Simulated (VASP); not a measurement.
Write the native input for VASP 6.6.1 that does the following.

```
Task                   : single point
Functional             : PBE
Potentials or basis    : VASP PAW PBE potentials, release 64 (Ni)
Cutoff                 : 520 eV
k mesh                 : 18 × 18 × 18
Occupations            : fermi-dirac, width 0.08 eV
Spin                   : collinear spin, ferromagnetic start
Starting moments       : [1.5] μB
Dipole correction      : no
Further INCAR settings : ALGO = Normal; EDIFF = 1e-06; NBANDS = 15
```

The structure of Ni lies in POSCAR:

```
Ni
1.0
    0.0000000000      1.7770241829      1.7770241829
    1.7770241829      0.0000000000      1.7770241829
    1.7770241829      1.7770241829      0.0000000000
Ni
1
Direct
    0.0000000000      0.0000000000      0.0000000000
```

This cell differs from its parent crystal: volume scaled by 1.03.

These files were run (other wordings do the same):

INCAR

```
SYSTEM = Ni
PREC = Accurate
ENCUT = 520
EDIFF = 1E-6
ISMEAR = -1
SIGMA = 0.08
LREAL = .False.
LASPH = .True.
NELM = 150
ALGO = Normal
ISIF = 2
LWAVE = .False.
LCHARG = .True.
ISPIN = 2
MAGMOM = 1.5
LORBIT = 11
LMAXMIX = 4
GGA = PE
LELF = .True.
LVHAR = .True.
NBANDS = 15
```

KPOINTS

```
regular mesh
0
Gamma
  18 18 18
  0 0 0
```

Potentials or basis: VASP PAW PBE potentials, release 64 (Ni).

Run with:

```sh
$ cat potpaw_PBE.64/Ni/POTCAR > POTCAR
$ mpirun -np 1 vasp_std > vasp.out
```

It gave:

```yaml
Pressure: -5.4 GPa
Net_moment: 0.62 μB per cell
Site_moments: Ni +0.64 μB
Valence_electrons_inside_the_program's_atomic_spheres: Ni 9.26
```

It took 36 s on 1 thread of Intel(R) Xeon(R) Platinum 8559C (Emerald Rapids) (shared host), peak memory 0.16 GiB.
